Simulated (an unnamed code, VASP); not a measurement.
## Al3GaN4 in VASP and in the unnamed code

The input INCAR:

```
ALGO = Normal
EDIFF = 1E-6
EDIFFG = -0.01
ENCUT = 600
GGA = PE
IBRION = 2
ISIF = 3
ISMEAR = 0
LASPH = True
LCHARG = False
LREAL = False
LWAVE = False
NELM = 60
NSW = 100
PREC = Accurate
SIGMA = 0.02
```

File KPOINTS:

```
k-points
0
Gamma
  10 10 4
```

POSCAR

```
Al3GaN4
1.0
    2.9146332994      0.0000000000      0.0000000000
    0.0000000000      2.9146332994      0.0000000000
    0.0000000000      0.0000000000      8.2588078317
Al Ga N
3 1 4
Direct
    0.0000000000      0.0000000000      0.2542240546
    0.5000000000      0.5000000000      0.5000000000
    0.0000000000      0.0000000000      0.7457759454
    0.5000000000      0.5000000000      0.0000000000
    0.0000000000      0.0000000000      0.0000000000
    0.5000000000      0.5000000000      0.2561575055
    0.0000000000      0.0000000000      0.5000000000
    0.5000000000      0.5000000000      0.7438424945
```

Input for the unnamed code:

```yaml
crystal:
  lattice:
    - [2.9146332994, 0.0, 0.0]
    - [0.0, 2.9146332994, 0.0]
    - [0.0, 0.0, 8.2588078317]
  atoms:
    - { symbol: Al, position: [0.0, 0.0, 0.2542240546] }
    - { symbol: Al, position: [0.5, 0.5, 0.5] }
    - { symbol: Al, position: [0.0, 0.0, 0.7457759454] }
    - { symbol: Ga, position: [0.5, 0.5, 0.0] }
    - { symbol: "N", position: [0.0, 0.0, 0.0] }
    - { symbol: "N", position: [0.5, 0.5, 0.2561575055] }
    - { symbol: "N", position: [0.0, 0.0, 0.5] }
    - { symbol: "N", position: [0.5, 0.5, 0.7438424945] }
basis:
  ecutwfc: 420
kpoints:
  mp_grid: { grid: [10, 10, 4] }
hamiltonian:
  xc: pbe
scf:
  occupations: { method: gaussian, width: 0.02 }
output:
  forces: true
  stress: true
  eigenvalues: true
relax:
  adjacent_minimum: "off"
  f_tol: 0.01
  max_steps: 80
  cell: { stress_tol: 0.05 }
```

Alike in both runs: task relaxation of cell and atoms; functional PBE; k mesh 10 × 10 × 4; occupations gaussian, width 0.02 eV; no spin polarisation.

```csv
,VASP,unnamed code
version,VASP 6.6.1,unnamed code
potentials or method,"VASP PAW PBE potentials, release 64 (Al, Ga_d, N)","scalar-relativistic, plane waves, PAW"
plane-wave cutoff (eV),600,420
valence electrons in the cell,42,42
```

The unnamed code gave:

```
gap on the k mesh at the Fermi level, each at its own relaxed structure (eV)  : 2.33
relaxed volume (Å³/atom)                                                      : 8.77
relaxed length of the cell vector where the two differ most in proportion (Å) : 8.261
```

Problem. Estimate VASP's values.

Solution. gap on the k mesh at the Fermi level, each at its own relaxed structure (eV): 2.32; relaxed volume (Å³/atom): 8.77; relaxed length of the cell vector where the two differ most in proportion (Å): 8.258.

Cost of the runs:

- unnamed code: 26 s of wall time on 1 thread of an Intel Xeon at 2.7 GHz, started by `dft run input.yaml --threads 1 --pin off --max-ram 2560MiB --backend cpu --events-out ev --progress --plain --runs-dir out`.

Each run was timed once on a host shared with other jobs, which can slow it. The unnamed code's time covers its whole relaxation, of 4 steps. The unnamed code was a development build.
